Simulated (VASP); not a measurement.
A run of VASP 6.6.1 is set up as follows.

Contents of INCAR:

```
SYSTEM = KGe3Pb
ALGO = Normal
EDIFF = 1E-7
ENCUT = 520
GGA = PE
ISIF = 2
ISMEAR = 0
LASPH = .True.
LCHARG = .True.
LELF = .True.
LREAL = .False.
LVHAR = .True.
LWAVE = .False.
NBANDS = 40
NELM = 60
PREC = Accurate
SIGMA = 0.1
```

The input KPOINTS:

```
k-points
0
Gamma
  8 8 8
  0 0 0
```

Contents of POSCAR:

```
KGe3Pb
1.0
    5.6076364726      0.0000000000      0.0000000000
    0.0000000000      5.6076364726      0.0000000000
    0.0000000000      0.0000000000      5.6076364726
K Ge Pb
1 3 1
Direct
    0.0000000000      0.0000000000      0.0000000000
    0.0000000000      0.5000000000      0.5000000000
    0.5000000000      0.0000000000      0.5000000000
    0.5000000000      0.5000000000      0.0000000000
    0.5000000000      0.5000000000      0.5000000000
```

Potentials or basis: VASP PAW PBE potentials, release 64 (K_sv, Ge_d, Pb_d).

Run with:

```console
$ cat potpaw_PBE.64/K_sv/POTCAR potpaw_PBE.64/Ge_d/POTCAR potpaw_PBE.64/Pb_d/POTCAR > POTCAR
$ mpirun -np 1 vasp_std > vasp.out
```

Question: Predict the pressure.

Answer: 0.0 GPa.

Question: What does it give for the band gap on the k mesh?

Answer: Zero (an odd number of electrons rules out a gap without spin polarisation).

Caveat: spin-orbit coupling is left out, which moves the levels of the heavy elements; an odd number of electrons without spin polarisation forces a metal; a magnetic or distorted state may lie lower.

Cost: the PBE single point behind this (5 atoms in its input) took 3.5 min of wall time on one MPI rank of Intel Xeon Platinum 8259CL (Skylake/Cascade Lake). The host was shared with other jobs, which can slow a run.
